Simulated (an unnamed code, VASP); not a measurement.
# ScSi3 in VASP and in the unnamed code

```
Sc Si
1.0
     3.93752   -0.01782    0.01420
    -0.01782    3.89338    0.01037
     0.01420    0.01037    4.01469
Sc Si
1 3
Direct
  0.97841 0.96432 0.00372
  0.99454 0.51006 0.52640
  0.48714 0.53514 0.00142
  0.53991 0.99049 0.46846
```

Change from the starting cell: all atoms moved at random (sigma 0.1 Å), cell strained at random (1 %).

Alike in both runs: task single point; functional PBE; k mesh 8 × 8 × 8; occupations gaussian, width 0.05 eV; no spin polarisation.

```csv
,VASP,unnamed code
version,VASP 6.6.1,unnamed code
potentials or method,"VASP PAW PBE potentials, release 64 (Sc_sv, Si), cutoff 520 eV","scalar-relativistic, plane waves, PAW"
valence electrons in the cell,23,23
```

```csv
,VASP,unnamed code,unnamed code less VASP
gap on the k mesh at the Fermi level (eV),none,none,-
pressure (GPa),5.8,5.6,-0.16
"traceless stress, the component that is largest in VASP (GPa)",-2.49,-2.47,+0.018
rms of the force components (eV/Å),1.072,1.066,-0.0065
```

Atom by atom the forces differ by 0.007 eV/Å (rms over components). A gap of «none» marks a metal or a gap that the smearing closes. The functional is the same, so the differences come from potentials, cutoffs and numerics.

Cost of the runs:

|  | VASP | unnamed code |
| --- | --- | --- |
| wall time | not given | 16 s |
| run on | 1 core | 2 threads |
| processor | AMD EPYC 7R13 (Zen 3) | Arm Neoverse V1 |
| launch command | `mpirun -np 1 vasp_std > vasp.out` | `dft run input.yaml --threads 2 --pin off --max-ram 2662MiB --backend cpu --events-out ev --progress --plain --runs-dir out` |

Each run was timed once on a host shared with other jobs, which can slow it. A time includes anything else that the run computed. The unnamed code was a development build.
